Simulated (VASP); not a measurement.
# SmO5 in VASP: a series of runs

Runs on SmO5. Level: PBE. Tasks: single point, relaxation of cell and atoms.

All numbers are computed with VASP 6.6.1; they aren't measurements. Logs are shortened: lines on timing, memory, paths and dates and some standing lists are left out, and cuts for length are marked.

## (1) The cell of the first run

The typed cell holds 6 atoms: a = 4.477 Å, b = 4.477 Å, c = 4.401 Å, α = 90.00°, β = 90.00°, γ = 120.00°.

The cell was generated, and may not be a known phase.

## (2) Single point, PBE

INCAR reads:

```
  PREC = Accurate
  ENCUT = 600
  EDIFF = 1E-6
  ISMEAR = 0
  SIGMA = 0.1
  LREAL = False
  LASPH = True
  NELM = 200
  ALGO = Normal
  ISIF = 2
  LWAVE = False
  LCHARG = False
  GGA = PE
  NBANDS = 30
  GGA_COMPAT = False
  LMAXMIX = 6
```

KPOINTS reads:

```
regular mesh
0
Gamma
  6 6 4
```

POSCAR reads:

```
SmO5
1.0
    4.4770843279      0.0000000000      0.0000000000
   -2.2385421640      3.8772687629      0.0000000000
    0.0000000000      0.0000000000      4.4007279925
Sm O
1 5
Direct
    0.0000000000      0.0000000000      1.1030086810
    0.0000000000      0.0000000000      0.6025920492
    0.3333333333      0.6666666667      0.2549277443
    0.6666666667      0.3333333333      0.2549277443
    0.3333333333      0.6666666667     -0.0489257044
    0.6666666667      0.3333333333     -0.0489257044
```

Potentials or basis: VASP PAW PBE potentials, release 64 (Sm_3, O), 4f in core.

Started as:

```sh
$ cat potpaw_PBE.64/Sm_3/POTCAR potpaw_PBE.64/O/POTCAR > POTCAR
$ mpirun -np 1 vasp_std > vasp.out
```

OUTCAR:

```text
PREC = Accurate
   ENCUT = 600
   EDIFF = 1E-6
   ISMEAR = 0
   LREAL = False
   LASPH = True
   NELM = 200
   ISIF = 2
   GGA = PE

 ion  position               nearest neighbor table
   1  0.000  0.000  0.103-   2 2.20   2 2.20   4 2.67   3 2.67   4 2.67   3 2.67   4 2.67   3 2.67
                             6 2.67   5 2.67   6 2.67   5 2.67   5 2.67   6 2.67
   2  0.000  0.000  0.603-   1 2.20   1 2.20
   3  0.333  0.667  0.255-   5 1.34   1 2.67   1 2.67   1 2.67
   4  0.667  0.333  0.255-   6 1.34   1 2.67   1 2.67   1 2.67
   5  0.333  0.667  0.951-   3 1.34   1 2.67   1 2.67   1 2.67
   6  0.667  0.333  0.951-   4 1.34   1 2.67   1 2.67   1 2.67

  LATTYP: Found a hexagonal cell.
 ALAT       =     4.4770843279
 C/A-ratio  =     0.9829450755

  Lattice vectors:

 A1 = (   4.4770843279,   0.0000000000,   0.0000000000)
 A2 = (  -2.2385421640,   3.8772687629,   0.0000000000)
 A3 = (   0.0000000000,   0.0000000000,   4.4007279925)

Analysis of symmetry for initial positions (statically):
=====================================================================
 Subroutine PRICEL returns:
 Original cell was already a primitive cell.

 Routine SETGRP: Setting up the symmetry group for a
 hexagonal supercell.

 Subroutine GETGRP returns: Found 12 space group operations
 (whereof 12 operations were pure point group operations)
 out of a pool of 24 trial point group operations.

The static configuration has the point symmetry C_6v.

Analysis of symmetry for dynamics (positions and initial velocities):
=====================================================================
 Subroutine PRICEL returns:
 Original cell was already a primitive cell.

 Routine SETGRP: Setting up the symmetry group for a
 hexagonal supercell.

 Subroutine GETGRP returns: Found 12 space group operations
 (whereof 12 operations were pure point group operations)
 out of a pool of 24 trial point group operations.

The dynamic configuration has the point symmetry C_6v.

 Subroutine INISYM returns: Found 12 space group operations
 (whereof 12 operations are pure point group operations),
 and found     1 'primitive' translations

----------------------------------------------------------------------------------------

                                     Primitive cell

  volume of cell :      76.3916

  direct lattice vectors                    reciprocal lattice vectors
     4.477084328  0.000000000  0.000000000     0.223359653  0.128956756  0.000000000
    -2.238542164  3.877268763  0.000000000     0.000000000  0.257913511  0.000000000
     0.000000000  0.000000000  4.400727993     0.000000000  0.000000000  0.227235131

  length of vectors
     4.477084328  4.477084328  4.400727993     0.257913511  0.257913511  0.227235131

  position of ions in fractional coordinates (direct lattice)
     0.000000000  0.000000000  0.103008681
     0.000000000  0.000000000  0.602592049
     0.333333333  0.666666667  0.254927744
     0.666666667  0.333333333  0.254927744
     0.333333333  0.666666667  0.951074296
     0.666666667  0.333333333  0.951074296

  ion indices of the primitive-cell ions
   primitive index   ion index
                 1           1
                 2           2
                 3           3
                 4           4
                 5           5
                 6           6

----------------------------------------------------------------------------------------

 KPOINTS: regular mesh

Automatic generation of k-mesh.
 Grid dimensions read from file:
 generate k-points for:    6    6    4

 Generating k-lattice:

  Cartesian coordinates                     Fractional coordinates (reciprocal lattice)
     0.037226609  0.021492793  0.000000000     0.166666667 -0.000000000  0.000000000
     0.000000000  0.042985585  0.000000000     0.000000000  0.166666667  0.000000000
     0.000000000  0.000000000  0.056808783     0.000000000  0.000000000  0.250000000

  Length of vectors
     0.042985585  0.042985585  0.056808783

  Shift w.r.t. Gamma in fractional coordinates (k-lattice)
     0.000000000  0.000000000  0.000000000

 Subroutine IBZKPT returns following result:
 ===========================================

 Found     21 irreducible k-points:

 Following reciprocal coordinates:
            Coordinates               Weight
  0.000000  0.000000  0.000000      1.000000
  0.166667  0.000000  0.000000      6.000000
  0.333333  0.000000  0.000000      6.000000
  0.500000 -0.000000  0.000000      3.000000
  0.166667  0.166667  0.000000      6.000000
  0.333333  0.166667  0.000000     12.000000
[... 13 lines left out ...]
  0.333333  0.166667  0.500000     12.000000
  0.333333  0.333333  0.500000      2.000000
   k-points           NKPTS =     21   k-points in BZ     NKDIM =     21   number of bands    NBANDS=     30
   number of dos      NEDOS =    301   number of ions     NIONS =      6
   total plane-waves  NPLWV =  46656
   dimension x,y,z NGX =    36 NGY =   36 NGZ =   36
   dimension x,y,z NGXF=    72 NGYF=   72 NGZF=   72
   ions per type =               1   5
   NGX,Y,Z   is equivalent  to a cutoff of  13.37, 13.37, 13.60 a.u.
   NGXF,Y,Z  is equivalent  to a cutoff of  26.74, 26.74, 27.20 a.u.
 SYSTEM =  unknown system
   PREC   = accura    normal or accurate (medium, high low for compatibility)
   ISTART =      0    job   : 0-new  1-cont  2-samecut
   ICHARG =      2    charge: 1-file 2-atom 10-const
   ISPIN  =      1    spin polarized calculation?
   LNONCOLLINEAR =      F non collinear calculations
   LSORBIT =      F    spin-orbit coupling
   LASPH  =      T    aspherical Exc in radial PAW
   ENCUT  =  600.0 eV  44.10 Ry    6.64 a.u.   8.94  8.94  8.79*2*pi/ulx,y,z
   NELM   =    200;   NELMIN=  2; NELMDL= -5     # of ELM steps
   EDIFF  = 0.1E-05   stopping-criterion for ELM
   LREAL  =      F    real-space projection
   EDIFFG = 0.1E-04   stopping-criterion for IOM
   NSW    =      0    number of steps for IOM
   IBRION =     -1    ionic relax: 0-MD 1-quasi-New 2-CG
   NFREE  =      0    steps in history (QN), initial steepest desc. (CG)
   ISIF   =      2    stress and relaxation
   ISYM   =      2    0-nonsym 1-usesym 2-fastsym
   POTIM  = 0.5000    time-step for ionic-motion
   TEBEG  =    0.0;   TEEND  =   0.0 temperature during run
   PSTRESS=    0.0 pullay stress
   NELECT =      41.0000    total number of electrons
   NUPDOWN=      -1.0000    fix difference up-down
   EMIN   =  10.00;   EMAX   =-10.00  energy-range for DOS
   EFERMI =   0.00;   METHOD = LEGACY
   ISMEAR =     0;   SIGMA  =   0.10  broadening in eV -4-tet -1-fermi 0-gaus
   EFERMI_NEDOS =   21; number of points for ismear=-14 and -15
   IALGO  =     38    algorithm
   IMIX   =      4    mixing-type and parameters
     AMIX     =   0.40;   BMIX     =  1.00
     AMIX_MAG =   1.60;   BMIX_MAG =  1.00
  volume/ion in A,a.u.               =      12.73        85.92
  Fermi-wavevector in a.u.,A,eV,Ry     =   1.330416  2.514122 24.082413  1.770007
  Thomas-Fermi vector in A             =   2.459505
   LORBIT       =      0    0 simple, 1 ext, 2 COOP (PROOUT), +10 PAW based schemes
   GGA     = PE    functional components
   LHFCALC =     F    Hartree Fock is set to
   AEXX    =    0.0000 exact exchange contribution
   IVDW    =     0    specifies the selected vdW correction
   LEPSILON=     F    determine dielectric tensor
   LRPA    =     F    only Hartree local field effects (RPA)
 non-spin polarized calculation
 Gauss-broadening in eV      SIGMA  =   0.10
  energy-cutoff  :      600.00
  volume of cell :       76.39
 maximum number of plane-waves:      2570
 NGX is ok and might be reduce to    36
   NGX = 17   NGY = 17   NGZ = 17

 number of electron      41.0000020 magnetization

 Free energy of the ion-electron system (eV)
  ---------------------------------------------------
  ext. energy  EPLUGINS =         0.00000000
  ---------------------------------------------------
  free energy    TOTEN  =       -35.47851568 eV

  energy without entropy =      -35.44022937  energy(sigma->0) =      -35.45937252

 E-fermi :   1.2428     XC(G=0): -10.1163

 val. band max:        1.2045238711   @ k =   0.0000   0.0000   0.0000
 cond. band min:       1.2546489878   @ k =   0.3333   0.3333   0.0000
 fundamental gap:      0.0501251166
 Fermi energy:         1.2428337194

 k-point     1 :       0.0000    0.0000    0.0000
  band No.  band energies     occupation
      1     -38.3749      2.00000
      2     -23.3273      2.00000
      3     -22.5342      2.00000
      4     -17.9442      2.00000
      5     -17.9442      2.00000
      6     -17.7761      2.00000
[... 22 lines left out ...]
     29       8.8228      0.00000
     30      10.4030      0.00000

 k-point     2 :       0.1667    0.0000    0.0000
  band No.  band energies     occupation
      1     -38.3722      2.00000
      2     -23.3381      2.00000
      3     -22.5932      2.00000
      4     -17.9597      2.00000
      5     -17.8540      2.00000
      6     -17.7567      2.00000
[... 22 lines left out ...]
     29       8.7999      0.00000
     30      10.4942      0.00000

 k-point     3 :       0.3333    0.0000    0.0000
  band No.  band energies     occupation
      1     -38.3668      2.00000
      2     -23.3334      2.00000
      3     -22.7417      2.00000
      4     -17.9904      2.00000
      5     -17.7174      2.00000
      6     -17.6550      2.00000
[... 22 lines left out ...]
     29       8.8472      0.00000
     30      10.8763      0.00000

 k-point     4 :       0.5000   -0.0000    0.0000
  band No.  band energies     occupation
      1     -38.3641      2.00000
      2     -23.3105      2.00000
      3     -22.8376      2.00000
      4     -18.0055      2.00000
      5     -17.6975      2.00000
      6     -17.5465      2.00000
[... 22 lines left out ...]
     29       9.2408      0.00000
     30      11.4238      0.00000

 k-point     5 :       0.1667    0.1667    0.0000
  band No.  band energies     occupation
      1     -38.3681      2.00000
      2     -23.3323      2.00000
      3     -22.7089      2.00000
      4     -17.9465      2.00000
      5     -17.7397      2.00000
      6     -17.7274      2.00000
[... 22 lines left out ...]
     29       8.7579      0.00000
     30      10.7413      0.00000
[... 427 lines left out ...]
     29      10.3430      0.00000
     30      13.5276      0.00000

 k-point    19 :       0.1667    0.1667    0.5000
  band No.  band energies     occupation
      1     -38.3614      2.00000
      2     -23.3142      2.00000
      3     -22.6956      2.00000
      4     -18.6663      2.00000
      5     -17.9342      2.00000
      6     -17.7285      2.00000
[... 22 lines left out ...]
     29       9.2900      0.00000
     30      13.0481      0.00000

 k-point    20 :       0.3333    0.1667    0.5000
  band No.  band energies     occupation
      1     -38.3573      2.00000
      2     -23.2570      2.00000
      3     -22.8689      2.00000
      4     -18.6390      2.00000
      5     -17.9035      2.00000
      6     -17.6120      2.00000
[... 22 lines left out ...]
     29      10.1448      0.00000
     30      13.6066      0.00000

 k-point    21 :       0.3333    0.3333    0.5000
  band No.  band energies     occupation
      1     -38.3560      2.00000
      2     -23.0868      2.00000
      3     -23.0868      2.00000
      4     -18.6300      2.00000
      5     -17.7251      2.00000
      6     -17.7251      2.00000
[... 22 lines left out ...]
     29      10.2184      0.00000
     30      14.0304      0.00000

------------------------ aborting loop because EDIFF is reached ----------------------------------------

  FORCE on cell =-STRESS in cart. coord.  units (eV):
  Direction    XX          YY          ZZ          XY          YZ          ZX
  --------------------------------------------------------------------------------------
  -------------------------------------------------------------------------------------
  Total       -0.1044486     -0.1044486      1.6472917      0.0000000      0.0000000     -0.0000000
  in kB       -2.1906215     -2.1906215     34.5489920      0.0000000      0.0000000     -0.0000000
  external PRESSURE =      10.0559163 kB  Pullay stress =       0.0000000 kB

 VOLUME and BASIS-vectors are now :
 -----------------------------------------------------------------------------
  energy-cutoff  :      600.00
  volume of cell :       76.39
      direct lattice vectors                 reciprocal lattice vectors
     4.477084328  0.000000000  0.000000000     0.223359653  0.128956756  0.000000000
    -2.238542164  3.877268763  0.000000000     0.000000000  0.257913511  0.000000000
     0.000000000  0.000000000  4.400727993     0.000000000  0.000000000  0.227235131

 POSITION                                       TOTAL-FORCE (eV/Angst)
 -----------------------------------------------------------------------------------
      0.00000      0.00000      0.45331        -0.000000      0.000000     -0.017678
      0.00000      0.00000      2.65184         0.000000      0.000000      0.019622
     -0.00000      2.58485      1.12187        -0.000000     -0.000000      0.502469
      2.23854      1.29242      1.12187         0.000000      0.000000      0.502469
     -0.00000      2.58485      4.18542        -0.000000     -0.000000     -0.503441
      2.23854      1.29242      4.18542         0.000000     -0.000000     -0.503441
 -----------------------------------------------------------------------------------
    total drift:                                0.000000      0.000000      0.001164

  FREE ENERGIE OF THE ION-ELECTRON SYSTEM (eV)
  ---------------------------------------------------
  free  energy   TOTEN  =       -35.4785156777 eV

  energy  without entropy=      -35.4402293705  energy(sigma->0) =      -35.45937252
```

Run time: 82 s. Hardware: 1 thread of Intel Xeon Platinum 8259CL at 2.50GHz (Skylake/Cascade Lake), shared host; peak memory 0.22 GiB.

What came out:

```yaml
Free_energy: -35.4785 eV
Pressure: 1.0 GPa
Largest_force: 0.503 eV/Å
Band_gap_on_the_k_mesh: zero (an odd number of electrons rules out a gap without spin polarisation)
```

Forces on the atoms (eV/Å):
```
Sm   0.000  0.000 -0.018
O    0.000  0.000  0.020
O    0.000  0.000  0.502
O    0.000  0.000  0.502
O    0.000  0.000 -0.503
O    0.000  0.000 -0.503
```

Caveat: spin-orbit coupling is left out, which moves the levels of the heavy elements; the 4f electrons are frozen in the core, so they carry no moment and show no levels; an odd number of electrons without spin polarisation forces a metal; a magnetic or distorted state may lie lower; the run has no spin polarisation. With open d or f shells a metallic result of PBE can be an artefact of self-interaction; +U or a hybrid may open a gap.

[end of part 1 of 2]

The gap in the log of VASP goes by the Fermi energy; the results here count the filled bands.